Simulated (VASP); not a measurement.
Write the native input for VASP 6.6.1 that does the following.

```yaml
Task: single point
Functional: PBE
Potentials_or_basis: VASP PAW PBE potentials, release 64 (Sn_d, Te)
Cutoff: 500 eV
k_mesh: 5 × 5 × 5
Occupations: methfessel-paxton, width 0.05 eV
Spin: no spin polarisation
Dipole_correction: no
Further_INCAR_settings: ALGO = Normal; EDIFF = 1e-06; NBANDS = 24
```

The structure of SnTe3 lies in POSCAR:

```
SnTe3
1.0
    0.0000000000      3.8685430330      3.8685430330
    3.8685430330      0.0000000000      3.8685430330
    3.8685430330      3.8685430330      0.0000000000
Sn Te
1 3
Direct
    0.0000000000      0.0000000000      0.0000000000
    0.2500000000      0.2500000000      0.2500000000
    0.7500000000      0.7500000000      0.7500000000
    0.5000000000      0.5000000000      0.5000000000
```

One way to write it, as run:

INCAR

```
SYSTEM = SnTe3
PREC     = Accurate       ! precision mode
ENCUT    = 500            ! plane-wave cutoff, eV
EDIFF    = 1E-6           ! SCF threshold, eV
ISMEAR   = 1              ! smearing method
SIGMA    = 0.05           ! smearing width, eV
LREAL    = .False.        ! projectors in reciprocal space
LASPH    = .True.         ! aspherical terms in the spheres
NELM     = 120            ! most SCF steps
ALGO     = Normal         ! electronic algorithm
ISIF     = 2              ! what is computed and relaxed
LWAVE    = .False.        ! write WAVECAR
LCHARG   = .False.        ! write CHGCAR
GGA      = PE             ! functional
NBANDS   = 24             ! bands
GGA_COMPAT= .False.
```

KPOINTS

```
regular mesh
0
Gamma
  5 5 5
  0 0 0
```

Potentials or basis: VASP PAW PBE potentials, release 64 (Sn_d, Te).

Command:

```console
$ cat potpaw_PBE.64/Sn_d/POTCAR potpaw_PBE.64/Te/POTCAR > POTCAR
$ mpirun -np 1 vasp_std > vasp.out
```

It gave:

```
Pressure : -0.1 GPa
```

Wall time 74 s on 1 thread of Intel(R) Xeon(R) Processor (Emerald Rapids) (shared host), peak memory 0.24 GiB.
